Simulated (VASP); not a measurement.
# AlSi7O15 (a cell with a defect) in VASP: notebook, part 2 of 3

VASP 6.6.1. The steps go on from the part before.

## (3) Single point, PBE

Contents of INCAR:

```
PREC     = Accurate       # precision mode
ENCUT    = 520            # plane-wave cutoff, eV
EDIFF    = 1E-6           # SCF threshold, eV
ISMEAR   = 0              # smearing method
SIGMA    = 0.01           # smearing width, eV
LREAL    = False          # projectors in reciprocal space
LASPH    = True           # aspherical terms in the spheres
NELM     = 120            # most SCF steps
ALGO     = Normal         # electronic algorithm
ISIF     = 2              # what is computed and relaxed
LWAVE    = False          # write WAVECAR
LCHARG   = True           # write CHGCAR
GGA      = PE             # functional
LELF     = True           # ELF
LVHAR    = True         
NBANDS   = 78             # bands
NELECT   = 122.0        
GGA_COMPAT= False
```

Contents of KPOINTS:

```
Automatic mesh
0
Gamma
  1 1 1
  0.25 0.25 0.25
```

Contents of POSCAR:

```
AlSi7O15
1.0
    0.0000000000      5.0813926894      7.0944098913
    5.0813926894      0.0000000000      7.0944098913
    5.0813926894      5.0813926894      0.0000000000
Si Al O
7 1 15
Direct
    0.2452973425      0.2615911749      0.4741729643
    0.7265955886      0.7707001210      0.9642112264
    0.0959210697      0.6475629735      0.1099422037
    0.5916757684      0.1864399331      0.6166429504
    0.4092024620      0.8449622409      0.3860029595
    0.9078103180      0.3405410159      0.8870106817
    0.0186929035     -0.0078695625      0.2742653324
    0.5320256261      0.4483621442      0.7604672331
    0.0910137473      0.2388706126      0.6887359870
    0.5470808880      0.7723418025      0.1621956039
    1.0870352490      0.8136813716      0.1736360236
    0.3921449209      0.2921221027      0.5156786762
    0.8786291577      0.7735929695      1.0361652762
    0.1833969679      0.8986400366      0.4111783224
    0.7145417069      0.3498585728      0.9005743840
    0.0129946327      0.1838566901      0.0924593386
    0.5221116677      0.6586893481      0.5691065612
    0.3782616057      0.0553946767      0.3771212284
    0.8537027061      0.5655075693      0.8686415173
    0.2903232527      0.5408929282      0.9295587958
    0.7929083215      0.0802382663      0.4260796859
    0.0993113312      0.4714297094      0.3174865193
    0.6107847413      0.9812197982      0.7940239815
```

Potentials or basis: VASP PAW PBE potentials, release 64 (Si, Al, O).

Started as:

```bash
cat potpaw_PBE.64/Si/POTCAR potpaw_PBE.64/Al/POTCAR potpaw_PBE.64/O/POTCAR > POTCAR
mpirun -np 1 vasp_std > vasp.out
```

OUTCAR:

```text
PREC = Accurate
   ENCUT = 520
   EDIFF = 1E-6
   ISMEAR = 0
   LREAL = False
   LASPH = True
   NELM = 120
   ISIF = 2
   GGA = PE
   NELECT = 122.0

 ion  position               nearest neighbor table
   1  0.245  0.262  0.474-   9 1.62  12 1.62  22 1.63  18 1.64   3 3.10   6 3.12
   2  0.727  0.771  0.964-  23 1.61  10 1.62  13 1.63  19 1.63   5 3.10   3 3.15
   3  0.096  0.648  0.110-  20 1.59  22 1.64  13 1.64  11 1.64   1 3.10   2 3.15
[... 544 lines left out ...]
  -------------------------------------------------------------------------------------
  Total        5.1109509      9.2586160      7.5106217     -0.3450640     -1.4859784     -6.1365971
  in kB       22.3511824     40.4897285     32.8454094     -1.5090319     -6.4984727    -26.8365327
  external PRESSURE =      31.8954401 kB  Pullay stress =       0.0000000 kB

 VOLUME and BASIS-vectors are now :
 -----------------------------------------------------------------------------
  energy-cutoff  :      520.00
  volume of cell :      366.36
      direct lattice vectors                 reciprocal lattice vectors
     0.000000000  5.081392689  7.094409891    -0.098398221  0.098398221  0.070478025
     5.081392689  0.000000000  7.094409891     0.098398221 -0.098398221  0.070478025
     5.081392689  5.081392689  0.000000000     0.098398221  0.098398221 -0.070478025

 POSITION                                       TOTAL-FORCE (eV/Angst)
 -----------------------------------------------------------------------------------
      3.73871      3.65591      3.59607        -0.014472     -0.015003     -0.001128
      8.81577      8.59165     10.62243        -0.017254     -0.002850     -0.008581
      3.84918      1.04607      5.27458         0.045610     -0.025543      0.010164
      4.08078      6.13994      5.52027         0.003525     -0.021565      0.017031
      6.25502      4.04075      8.89756        -0.014379     -0.037568      0.008617
      6.23767      9.12019      8.85632        -0.007936      0.051556      0.050760
[... 15 lines left out ...]
      4.00879      2.11791      4.04907         0.004855     -0.004912     -0.002212
      9.02071      7.13838     11.29433         0.001474     -0.029905      0.024188
 -----------------------------------------------------------------------------------
    total drift:                                0.000419      0.000597     -0.000368

  FREE ENERGIE OF THE ION-ELECTRON SYSTEM (eV)
  ---------------------------------------------------
  free  energy   TOTEN  =      -176.1489691050 eV

  energy  without entropy=     -176.1489691050  energy(sigma->0) =     -176.14896910
```

OSZICAR:

```text
N       E                     dE             d eps       ncg     rms          rms(c)
DAV:   1     0.845275995375E+03    0.84528E+03   -0.61476E+04   624   0.140E+03
DAV:   2    -0.122917440368E+03   -0.96819E+03   -0.94781E+03   776   0.324E+02
DAV:   3    -0.201283494130E+03   -0.78366E+02   -0.78045E+02   728   0.101E+02
DAV:   4    -0.202595351229E+03   -0.13119E+01   -0.13086E+01   776   0.140E+01
DAV:   5    -0.202621871285E+03   -0.26520E-01   -0.26494E-01   768   0.191E+00    0.389E+01
DAV:   6    -0.176143879714E+03    0.26478E+02   -0.11392E+02   704   0.365E+01    0.179E+01
DAV:   7    -0.176180938504E+03   -0.37059E-01   -0.32768E+00   760   0.606E+00    0.700E+00
DAV:   8    -0.176119992885E+03    0.60946E-01   -0.24742E-01   752   0.224E+00    0.268E+00
DAV:   9    -0.176136947570E+03   -0.16955E-01   -0.83314E-02   720   0.149E+00    0.426E-01
DAV:  10    -0.176146250586E+03   -0.93030E-02   -0.22274E-02   704   0.606E-01    0.340E-01
DAV:  11    -0.176148387884E+03   -0.21373E-02   -0.78042E-03   760   0.431E-01    0.147E-01
DAV:  12    -0.176148865081E+03   -0.47720E-03   -0.20438E-03   704   0.205E-01    0.412E-02
DAV:  13    -0.176148948221E+03   -0.83140E-04   -0.36538E-04   736   0.809E-02    0.235E-02
DAV:  14    -0.176148966711E+03   -0.18490E-04   -0.24780E-05   736   0.213E-02    0.166E-02
DAV:  15    -0.176148968281E+03   -0.15705E-05   -0.99724E-06   640   0.147E-02    0.684E-03
DAV:  16    -0.176148969105E+03   -0.82359E-06   -0.25203E-06   528   0.655E-03
   1 F= -.17614897E+03 E0= -.17614897E+03  d E =-.437562E-21
```

Wall time 7.7 min (1 thread of Intel Xeon 8481C, shared host); peak memory 0.6 GiB.

Results:

```
Free energy   : -176.1490 eV
Largest force : 0.111 eV/Å
```

Forces in eV/Å, atoms in the order of the input:
```
Si  -0.014 -0.015 -0.001
Si  -0.017 -0.003 -0.009
Si   0.046 -0.026  0.010
Si   0.004 -0.022  0.017
Si  -0.014 -0.038  0.009
Si  -0.008  0.052  0.051
Si  -0.013  0.012 -0.018
Al   0.019 -0.007  0.012
O    0.011  0.000  0.005
O    0.018  0.011  0.005
O   -0.005 -0.003 -0.015
O    0.013  0.027  0.020
O   -0.014  0.004 -0.004
O   -0.006 -0.007  0.015
O   -0.006 -0.073 -0.067
O   -0.005 -0.007  0.003
O    0.001  0.087 -0.068
O    0.012  0.011 -0.003
O    0.006 -0.003 -0.004
O   -0.061  0.018  0.035
O    0.027  0.016 -0.014
O    0.005 -0.005 -0.002
O    0.001 -0.030  0.024
```

Caveat: the cell carries a net charge on a neutralising background, which shifts energy and pressure; the cell is charged against a uniform background, so pressure and absolute levels hang on convention.

(Continued in part 3 of 3.)
